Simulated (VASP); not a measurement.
# Ca3Zn8P8 (a cell with a defect) in VASP: further runs, part 3 of 3

VASP 6.6.1. The steps go on from the part before.

**4. Single point, PBE**

File INCAR:

```
ALGO     = Fast           # electronic algorithm
EDIFF    = 1E-6           # SCF threshold, eV
ENCUT    = 520            # plane-wave cutoff, eV
GGA      = PE             # functional
ISIF     = 2              # what is computed and relaxed
ISMEAR   = -1             # smearing method
LASPH    = T              # aspherical terms in the spheres
LCHARG   = F              # write CHGCAR
LREAL    = Auto         
LWAVE    = F              # write WAVECAR
NBANDS   = 98             # bands
NELM     = 100            # most SCF steps
PREC     = Accurate       # precision mode
SIGMA    = 0.1            # smearing width, eV
```

File KPOINTS:

```
k-points
0
Gamma
  2 2 2
```

File POSCAR:

```
Ca3Zn8P8
1.0
    4.0696161400      7.0487819200      0.0000000000
   -4.0696160000      7.0487818400      0.0000000000
    0.0000000000      0.0000000000      6.8895240000
Zn P Ca
8 8 3
Direct
    0.1453153016      0.1669593635      0.6256159352
    0.3425512091      0.3250635759      0.3710391313
    0.1490562237      0.6860680746      0.6258631220
    0.3462349338      0.8301774110      0.3552291856
    0.6568337574      0.1679365475      0.6298146287
    0.8503155481      0.3354235089      0.3750045722
    0.6531395333      0.6767393253      0.6456470723
    0.8540535485      0.8125840633      0.3752667093
    0.1785896261      0.1649637766      0.2529009261
    0.2903315103      0.3508350174      0.7049433314
    0.1854106922      0.6528938715      0.2478442633
    0.3195294284      0.8404304285      0.7187634443
    0.7090413829      0.1414623040      0.2959217502
    0.8139490470      0.3386268333      0.7530393972
    0.6798464313      0.6602605773      0.2821080237
    0.8207863520      0.8438797138      0.7479846213
    0.0208534509     -0.0098550968      0.0012363699
   -0.0214630502      0.5112997454     -0.0003611280
    0.4996468992      0.3411189373      0.0004695535
```

Potentials or basis: VASP PAW PBE potentials, release 64 (Zn, P, Ca_sv).

The run is started by

```
> cat potpaw_PBE.64/Zn/POTCAR potpaw_PBE.64/P/POTCAR potpaw_PBE.64/Ca_sv/POTCAR > POTCAR
> mpirun -np 1 vasp_std > vasp.out
```

OUTCAR:

```text
EDIFF = 1E-6
   ENCUT = 520
   GGA = PE
   ISIF = 2
   ISMEAR = -1
   LASPH = T
   LREAL = Auto
   NELM = 100
   PREC = Accurate

 ion  position               nearest neighbor table
   1  0.145  0.167  0.626-  10 2.39  12 2.39  14 2.50   9 2.58   6 2.71   4 3.03
   2  0.343  0.325  0.371-  10 2.33   9 2.42  11 2.46  13 2.63   5 2.84  19 2.89
   3  0.149  0.686  0.626-  12 2.38  10 2.43  16 2.46  11 2.62   8 2.71
   4  0.346  0.830  0.355-  15 2.41   9 2.46  11 2.50  12 2.51   7 2.95   1 3.03
   5  0.657  0.168  0.630-  13 2.33  16 2.43  14 2.46  10 2.63   2 2.84  19 2.89
   6  0.850  0.335  0.375-  15 2.38  13 2.43   9 2.46  14 2.62   1 2.71
   7  0.653  0.677  0.646-  12 2.41  16 2.46  14 2.50  15 2.51   4 2.95   8 3.03
   8  0.854  0.813  0.375-  13 2.39  15 2.39  11 2.50  16 2.58   3 2.71   7 3.03
   9  0.179  0.165  0.253-   2 2.42   6 2.46   4 2.46   1 2.58  17 2.92  18 3.01
  10  0.290  0.351  0.705-   2 2.33   1 2.39   3 2.43  19 2.63   5 2.63  18 2.99
  11  0.185  0.653  0.248-   2 2.46   8 2.50   4 2.50   3 2.62  17 2.92  18 3.00  19 3.07
  12  0.320  0.840  0.719-   3 2.38   1 2.39   7 2.41   4 2.51  17 2.87
  13  0.709  0.141  0.296-   5 2.33   8 2.39   6 2.43  19 2.63   2 2.63  17 2.99
  14  0.814  0.339  0.753-   5 2.46   1 2.50   7 2.50   6 2.62  18 2.92  17 3.00  19 3.07
  15  0.680  0.660  0.282-   6 2.38   8 2.39   4 2.41   7 2.51  18 2.87
  16  0.821  0.844  0.748-   5 2.43   3 2.46   7 2.46   8 2.58  18 2.92  17 3.01
  17  0.021  0.990  0.001-  12 2.87   9 2.92  11 2.92  13 2.99  14 3.00  16 3.01
  18  0.979  0.511  1.000-  15 2.87  16 2.92  14 2.92  10 2.99  11 3.00   9 3.01
  19  0.500  0.341  0.000-  13 2.63  10 2.63   2 2.89   5 2.89  11 3.07  14 3.07

  LATTYP: Found a hexagonal cell.
 ALAT       =     8.1392321392
 C/A-ratio  =     0.8464587178

  Lattice vectors:

 A1 = (   4.0696160000,  -7.0487818400,   0.0000000000)
 A2 = (   4.0696161400,   7.0487819200,   0.0000000000)
 A3 = (   0.0000000000,   0.0000000000,   6.8895240000)

Analysis of symmetry for initial positions (statically):
=====================================================================
 Subroutine PRICEL returns:
 Original cell was already a primitive cell.

 Routine SETGRP: Setting up the symmetry group for a
 hexagonal supercell.

 Subroutine GETGRP returns: Found  1 space group operations
[... 164 lines left out ...]
   LRPA    =     F    only Hartree local field effects (RPA)
 non-spin polarized calculation
 RMM-DIIS sequential band-by-band and
  energy-cutoff  :      520.00
  volume of cell :      395.26
 maximum number of plane-waves:     10682
 NGX is ok and might be reduce to    64
   NGX = 31   NGY = 31   NGZ = 25

 number of electron     166.0000012 magnetization

 Free energy of the ion-electron system (eV)
  ---------------------------------------------------
  ext. energy  EPLUGINS =         0.00000000
  ---------------------------------------------------
  free energy    TOTEN  =       -65.95116217 eV

  energy without entropy =      -65.73886803  energy(sigma->0) =      -65.84501510

 E-fermi :   2.8738     XC(G=0):  -9.5934

 val. band max:        2.8530581721   @ k =   0.5000   0.5000   0.0000
 cond. band min:       2.9255276002   @ k =   0.0000   0.0000   0.5000
 fundamental gap:      0.0724694280
 Fermi energy:         2.8738357002

 k-point     1 :       0.0000    0.0000    0.0000
  band No.  band energies     occupation
      1     -37.5208      2.00000
      2     -37.3881      2.00000
      3     -37.3852      2.00000
      4     -18.6286      2.00000
      5     -18.6237      2.00000
      6     -18.5839      2.00000
[... 773 lines left out ...]
     94       6.5893      0.00000
     95       6.7220      0.00000
 [bands above 95 left out]

------------------------ aborting loop because EDIFF is reached ----------------------------------------

  FORCE on cell =-STRESS in cart. coord.  units (eV):
  Direction    XX          YY          ZZ          XY          YZ          ZX
  --------------------------------------------------------------------------------------
  -------------------------------------------------------------------------------------
  Total       -3.7722822     -4.0225601      8.9944371      0.2174566      2.0194262      3.4996633
  in kB      -15.2907232    -16.3052102     36.4584202      0.8814477      8.1856249     14.1856790
  external PRESSURE =       1.6208289 kB  Pullay stress =       0.0000000 kB

 VOLUME and BASIS-vectors are now :
 -----------------------------------------------------------------------------
  energy-cutoff  :      520.00
  volume of cell :      395.26
      direct lattice vectors                 reciprocal lattice vectors
     4.069616140  7.048781920  0.000000000     0.122861712  0.070934241  0.000000000
    -4.069616000  7.048781840  0.000000000    -0.122861713  0.070934243  0.000000000
     0.000000000  0.000000000  6.889524000     0.000000000  0.000000000  0.145147909

 POSITION                                       TOTAL-FORCE (eV/Angst)
 -----------------------------------------------------------------------------------
     -0.08808      2.20116      4.31020         0.012406     -0.038682      0.009679
      0.07117      4.70587      2.55628         0.079517     -0.098414     -0.067394
     -2.18543      5.88661      4.31190         0.094079     -0.070488      0.007477
     -1.96946      8.29227      2.44736         0.006988     -0.020693      0.004910
      1.98962      5.81363      4.33912         0.044800     -0.117817      0.069757
      2.09541      8.35802      2.58360         0.014728     -0.116334     -0.008214
[... 11 lines left out ...]
      1.90148     10.50153      6.88704         0.050615     -0.039433      0.000467
      0.64515      5.92637      0.00324        -0.673676      1.168824     -0.001727
 -----------------------------------------------------------------------------------
    total drift:                                0.002834     -0.001115     -0.000891

  FREE ENERGIE OF THE ION-ELECTRON SYSTEM (eV)
  ---------------------------------------------------
  free  energy   TOTEN  =       -65.9511621727 eV

  energy  without entropy=      -65.7388680348  energy(sigma->0) =      -65.84501510
```

OSZICAR:

```text
N       E                     dE             d eps       ncg     rms          rms(c)
DAV:   1     0.151133892855E+04    0.15113E+04   -0.74162E+04  1568   0.194E+03
DAV:   2     0.136651687834E+03   -0.13747E+04   -0.13390E+04  1568   0.496E+02
DAV:   3    -0.571849232070E+02   -0.19384E+03   -0.18783E+03  1868   0.172E+02
[... 15 lines left out ...]
RMM:  19    -0.659511527028E+02   -0.85267E-05   -0.72012E-05  2817   0.175E-02    0.372E-03
RMM:  20    -0.659511573883E+02   -0.46855E-05   -0.38928E-05  2620   0.133E-02    0.164E-03
RMM:  21    -0.659511598953E+02   -0.25070E-05   -0.20727E-05  2145   0.103E-02    0.793E-04
RMM:  22    -0.659511613237E+02   -0.14284E-05   -0.13404E-05  2127   0.888E-03    0.642E-04
RMM:  23    -0.659511621727E+02   -0.84896E-06   -0.78707E-06  1826   0.772E-03
   1 F= -.65951162E+02 E0= -.65845015E+02  d E =-.212294E+00
```

stdout:

```text
POSCAR found type information on POSCAR ZnP Ca
 POSCAR found :  3 types and      19 ions
 scaLAPACK will be used
 LDA part: xc-table for (Slater+PW92), standard interpolation
 POSCAR, INCAR and KPOINTS ok, starting setup
 FFT: planning ... GRIDC
 FFT: planning ... GRID_SOFT
 FFT: planning ... GRID
 WAVECAR not read
 entering main loop
WARNING in EDDRMM: call to ZHEGV failed, returncode =   8  4     22
WARNING in EDDRMM: call to ZHEGV failed, returncode =   8  4     24
```

It took 18 min on 1 thread of Intel Xeon Platinum 8559C (Emerald Rapids), shared host; peak memory 0.61 GiB.

Results:

* Free energy: -65.9512 eV
* Pressure: 0.2 GPa
* Largest force: 1.349 eV/Å
* Band gap on the k mesh: zero (bands 83 and 84 overlap by 0.76 eV)

Forces in eV/Å, atoms in the order of the input:
```
Zn   0.012 -0.039  0.010
Zn   0.080 -0.098 -0.067
Zn   0.094 -0.070  0.007
Zn   0.007 -0.021  0.005
Zn   0.045 -0.118  0.070
Zn   0.015 -0.116 -0.008
Zn   0.014 -0.017 -0.005
Zn   0.027 -0.031 -0.010
P   -0.018 -0.136  0.043
P    0.185 -0.031  0.122
P    0.024 -0.015 -0.018
P    0.066 -0.040  0.039
P   -0.065 -0.176 -0.124
P    0.001 -0.029  0.019
P    0.001 -0.076 -0.039
P    0.125 -0.053 -0.042
Ca   0.008 -0.064  0.000
Ca   0.051 -0.039  0.000
Ca  -0.674  1.169 -0.002
```

Stress tensor (GPa, compression positive):
```
-1.53  0.09  1.42
 0.09 -1.63  0.82
 1.42  0.82  3.65
```

Caveat: the k points lie up to 0.46 Å⁻¹ apart, too coarse for converged energies and pressures of a metal.
